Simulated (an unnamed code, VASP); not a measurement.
## GaPH in VASP and in the unnamed code

File INCAR:

```
PREC = Accurate ; ENCUT = 400
EDIFF = 1E-6 ; ISMEAR = 0
SIGMA = 0.05 ; LREAL = False
LASPH = True ; NELM = 200
ALGO = Normal ; ISIF = 2
LWAVE = False ; LCHARG = False
ISPIN = 2 ; MAGMOM = 0 0 1
LORBIT = 11 ; LDIPOL = True
IDIPOL = 3 ; DIPOL = 0.5 0.5 0.286
GGA = PE ; IVDW = 12
NBANDS = 20 ; GGA_COMPAT = False
NELMDL = -8
```

File KPOINTS:

```
Automatic mesh
0
Gamma
  9 9 1
```

The input POSCAR:

```
GaPH
1.0
    3.8812078870      0.0000000000      0.0000000000
   -1.9406039435      3.3612246275      0.0000000000
    0.0000000000      0.0000000000     17.4968054408
Ga P H
1 1 1
Direct
    0.3333333333      0.6666666667      0.2512918976
    0.6666666667      0.3333333333      0.2286131610
    0.3333333333      0.8333333333      0.3770291362
```

Input for the unnamed code:

```yaml
crystal:
  lattice:
    - [3.881207887, 0.0, 0.0]
    - [-1.9406039435, 3.3612246275, 0.0]
    - [0.0, 0.0, 17.4968054408]
  atoms:
    - { symbol: Ga, position: [0.3333333333, 0.6666666667, 0.2512918976] }
    - { symbol: P, position: [0.6666666667, 0.3333333333, 0.228613161] }
    - { symbol: H, position: [0.3333333333, 0.8333333333, 0.3770291362], spin: 1.0 }
basis:
  ecutwfc: 420
kpoints:
  mp_grid: { grid: [9, 9, 1] }
hamiltonian:
  xc: pbe
  pseudopotentials: { kind: paw, paw: { folder: soft_1 } }
  dispersion: d3bj
scf:
  occupations: { method: gaussian, width: 0.05 }
output:
  forces: true
  eigenvalues: true
  populations: true
magnetization:
  spin_polarized: true
efield:
  axis: 3
  dipole_correction: true
  ramp_width: 0.04
```

Alike in both runs: task single point; functional PBE; dispersion D3(BJ); k mesh 9 × 9 × 1; occupations gaussian, width 0.05 eV; collinear spin.

|  | VASP | unnamed code |
| --- | --- | --- |
| version | VASP 6.6.1 | unnamed code |
| potentials or method | VASP PAW PBE potentials, release 64 (Ga_d, P, H) | scalar-relativistic, plane waves, PAW |
| plane-wave cutoff (eV) | 400 | 420 |
| valence electrons in the cell | 19 | 19 |

```csv
,VASP,unnamed code,unnamed code less VASP
gap on the k mesh at the Fermi level (eV),0.38,0.38,-0.001
least direct gap on the mesh (eV),0.56,0.55,-0.002
rms of the force components (eV/Å),0.515,0.515,-0.0003
net moment per atom (μB),0.33,0.33,0.000
size of the moment on the site where the two differ most (μB),0.27,0.51,+0.245
```

Site moments also hang on the region over which each program counts them. Atom by atom the forces differ by 0.001 eV/Å (rms over components). The unnamed code's warnings: stability check not made.

Cost of the runs:

- unnamed code: 50 s of wall time on 1 thread of an Intel Xeon Platinum 8259CL (Skylake/Cascade Lake), started by `dft run input.yaml --threads 1 --pin off --max-ram 3072MiB --backend cpu --events-out ev --progress --plain --runs-dir out`.

Each time is that of a single run on a shared host, so it is rough. A time includes anything else that the run computed. The unnamed code was a development build. These times show the scale of the cost.
